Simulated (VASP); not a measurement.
The system is IrAuO2.

```xyz
4
Lattice="1.7854 1.0308 6.7409 -1.7854 1.0308 6.7409 0.0000 -2.0616 6.7409" Properties=species:S:1:pos:R:3 pbc="T T T"
Au    0.0000    0.0000    0.0000
Ir    0.0000    0.0000   10.1114
O     0.0000    0.0000    2.1557
O     0.0000    0.0000   18.0670
```

| Property | Result |
| --- | --- |
| Program | VASP 6.6.1 |
| Task | relaxation of cell and atoms |
| Functional | PBEsol |
| Potentials or basis | VASP PAW PBE potentials, release 64 (Au, Ir, O) |
| Cutoff | 600 eV |
| k mesh | 10 × 10 × 10 |
| Occupations | gaussian, width 0.05 eV |
| Spin | no spin polarisation |

At the start: pressure -30.6 GPa; volume 18.61 Å³/atom.

Question: Where does the relaxation end?

Answer: Over 14 steps the energy falls by 899.8 meV/atom and the volume is 13.00 Å³/atom (-30.1 %); space group R-3m (No. 166, to 0.1 Å) before and after.

Step by step:
```
step  energy change (eV)  largest force (eV/Å)  pressure (GPa)  volume (Å³)
   1              0.0000                1.8923          -30.60        74.44
   2             -1.4949                2.9670           75.33        42.32
   3             -3.2830                2.7965           -1.41        52.48
   4             -3.2902                2.8182            1.12        51.86
   5             -3.3175                1.8202           17.94        49.15
   6             -3.5695                0.2147            5.88        50.52
   7             -3.5705                0.2431           -5.67        53.39
   8             -3.5962                0.2140           -0.29        51.94
   9             -3.5982                0.0410            0.02        51.93
  10             -3.5983                0.0090            0.09        51.93
  11             -3.5987                0.0072           -0.01        51.97
  12             -3.5990                0.0020           -0.22        52.05
  13             -3.5989                0.0145            0.30        51.93
  14             -3.5990                0.0048            0.01        52.00
```

Final structure:
```
Au Ir O
1.0
     1.57811    0.91112    6.02752
    -1.57811    0.91112    6.02752
     0.00000   -1.82225    6.02752
Au Ir O
1 1 2
Direct
  0.00000 0.00000 0.00000
  0.50000 0.50000 0.50000
  0.11433 0.11433 0.11433
  0.88567 0.88567 0.88567
```

Caveat: the volume moved by over 15 % at a fixed basis, so the end points are rough; the PAW data sets were made with another functional, which shifts forces and pressure a little.

Run time: the PBEsol cell relaxation behind this (4 atoms in its input) took 60 min on one MPI rank of Intel Xeon Platinum 8488C (Sapphire Rapids). The command was `mpirun -np 1 vasp_std > vasp.out`. The host was shared with other jobs.
